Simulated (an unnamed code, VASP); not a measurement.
**One calculation of Al2Ru, two programs**

Contents of POSCAR:

```
Al2Ru
1.0
    4.4430100874      0.0000000000      0.0000000000
    0.0000000000      4.4430100874      0.0000000000
    0.0000000000      0.0000000000      4.4430100874
Al Ru
4 2
Direct
    0.2500000000      0.2500000000      0.2500000000
    0.2500000000      0.7500000000      0.7500000000
    0.7500000000      0.7500000000      0.2500000000
    0.7500000000      0.2500000000      0.7500000000
    0.0000000000      0.0000000000      0.0000000000
    0.5000000000      0.5000000000      0.5000000000
```

Contents of INCAR.step1:

```
SYSTEM = Al2Ru
ALGO = Normal
EDIFF = 1E-4
ENCUT = 600
GGA = PE
ISMEAR = 0
LASPH = .True.
LCHARG = .False.
LREAL = .False.
LWAVE = .True.
NELM = 60
PREC = Accurate
SIGMA = 0.1
```

The input INCAR.step2:

```
SYSTEM = Al2Ru
ALGO = Normal
EDIFF = 1E-7
EDIFFG = -0.04
ENCUT = 600
IBRION = 2
ISIF = 3
ISMEAR = 0
ISTART = 1
LASPH = .True.
LCHARG = .False.
LMIXTAU = .True.
LREAL = .False.
LWAVE = .False.
METAGGA = R2SCAN
NELM = 60
NSW = 90
PREC = Accurate
SIGMA = 0.1
```

KPOINTS

```
k-points
0
Gamma
  4 4 4
  0 0 0
```

Input for the unnamed code:

```yaml
crystal:
  lattice:
    - [4.4430100874, 0.0, 0.0]
    - [0.0, 4.4430100874, 0.0]
    - [0.0, 0.0, 4.4430100874]
  atoms:
    - { symbol: Al, position: [0.25, 0.25, 0.25] }
    - { symbol: Al, position: [0.25, 0.75, 0.75] }
    - { symbol: Al, position: [0.75, 0.75, 0.25] }
    - { symbol: Al, position: [0.75, 0.25, 0.75] }
    - { symbol: Ru, position: [0.0, 0.0, 0.0] }
    - { symbol: Ru, position: [0.5, 0.5, 0.5] }
basis:
  ecutwfc: 500
kpoints:
  mp_grid: { grid: [4, 4, 4] }
hamiltonian:
  xc: r2scan
scf:
  occupations: { method: gaussian, width: 0.1 }
  lower_state_search: "off"
output:
  forces: true
  stress: true
  eigenvalues: true
relax:
  adjacent_minimum: "off"
  f_tol: 0.04
  max_steps: 70
  cell: { stress_tol: 0.4 }
```

Alike in both runs: task relaxation of cell and atoms; functional r2SCAN; k mesh 4 × 4 × 4; occupations gaussian, width 0.1 eV; no spin polarisation.

|  | VASP | unnamed code |
| --- | --- | --- |
| version | VASP 6.6.1 | unnamed code |
| potentials or method | VASP PAW PBE potentials, release 64 (Al, Ru_pv), cutoff 600 eV | scalar-relativistic, plane waves, PAW |
| valence electrons in the cell | 40 | 44 |

The unnamed code gave:

| Item | Value |
| --- | --- |
| gap on the k mesh at the Fermi level, each at its own relaxed structure (eV) | none |
| relaxed volume (Å³/atom) | 25.17 |
| relaxed cell length with the largest relative difference (Å) | 5.326 |

What did VASP give for the same quantities?

gap on the k mesh at the Fermi level, each at its own relaxed structure (eV): none; relaxed volume (Å³/atom): 25.25; relaxed cell length with the largest relative difference (Å): 5.331.

VASP's potentials were made for PBE, not for r2SCAN. A gap of «none» marks a metal or a gap that the smearing closes. VASP's potentials hold 40 valence electrons a cell and the unnamed code's 44, so a difference there can come from the potentials and not from the codes.

Noted on VASP's run: the volume moved by over 15 %.

Run times:

- unnamed code: 53 s of wall time on 1 thread of an Arm Neoverse V1, started by `dft run input.yaml --threads 1 --pin off --max-ram 3072MiB --backend cpu --events-out ev --progress --plain --runs-dir out`.

Each time is that of a single run on a host shared with other jobs, which can slow it. The unnamed code's time covers its whole relaxation, of 8 steps. The unnamed code was a development build.
